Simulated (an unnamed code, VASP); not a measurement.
## K2CaInC6N6: VASP beside the unnamed code

```xyz
16
Lattice="0.0000 5.9381 5.9381 5.9381 0.0000 5.9381 5.9381 5.9381 0.0000" Properties=species:S:1:pos:R:3 pbc="T T T"
K     2.9690    2.9690    2.9690
K     8.9071    8.9071    8.9071
Ca    0.0000    0.0000    0.0000
In    5.9381    5.9381    5.9381
C     2.5519    5.9381    5.9381
C     5.9381    2.5519    5.9381
C     5.9381    5.9381    2.5519
C     9.3243    5.9381    5.9381
C     5.9381    9.3243    5.9381
C     5.9381    5.9381    9.3243
N     3.7294    5.9381    5.9381
N     5.9381    3.7294    5.9381
N     5.9381    5.9381    3.7294
N     8.1468    5.9381    5.9381
N     5.9381    8.1468    5.9381
N     5.9381    5.9381    8.1468
```

Alike in both runs: functional PBE; k mesh 4 × 4 × 4; occupations gaussian, width 0.1 eV; no spin polarisation.

The unnamed code relaxed the structure, and its values are those at the end. VASP's run is a single point on that final structure, the one shown.

|  | VASP | unnamed code |
| --- | --- | --- |
| version | VASP 6.6.1 | unnamed code |
| potentials or method | VASP PAW PBE potentials, release 64 (K_sv, Ca_sv, In_d, C, N) | scalar-relativistic, plane waves, PAW |
| plane-wave cutoff (eV) | 520 | 420 |
| valence electrons in the cell | 95 | 95 |

VASP gave:

```
gap on the k mesh at the Fermi level (eV) : none
pressure (GPa)                            : 0.3
rms of the force components (eV/Å)        : 0.172
```

**Question.** What did the unnamed code give for the same quantities?

**Answer.** gap on the k mesh at the Fermi level (eV): none; pressure (GPa): 0.0; rms of the force components (eV/Å): 0.007.

A gap of «none» marks a metal or a gap that the smearing closes. One of these differences is far larger than is usual between the two programs; its cause wasn't traced. With one functional, cell and mesh, what is left measures potentials, basis and numerics.

Noted on VASP's run: the standard files for N, O and F lose accuracy on very short bonds.

Run times:

- unnamed code: 103 s of wall time on 1 thread of an AMD EPYC 7R13 (Zen 3), started by `dft run input.yaml --threads 1 --pin off --max-ram 2560MiB --backend cpu --events-out ev --progress --plain --runs-dir out`.

Each run was timed once on a shared host, so it is rough. The unnamed code's time covers its whole relaxation, of 10 steps. The unnamed code was a development build.
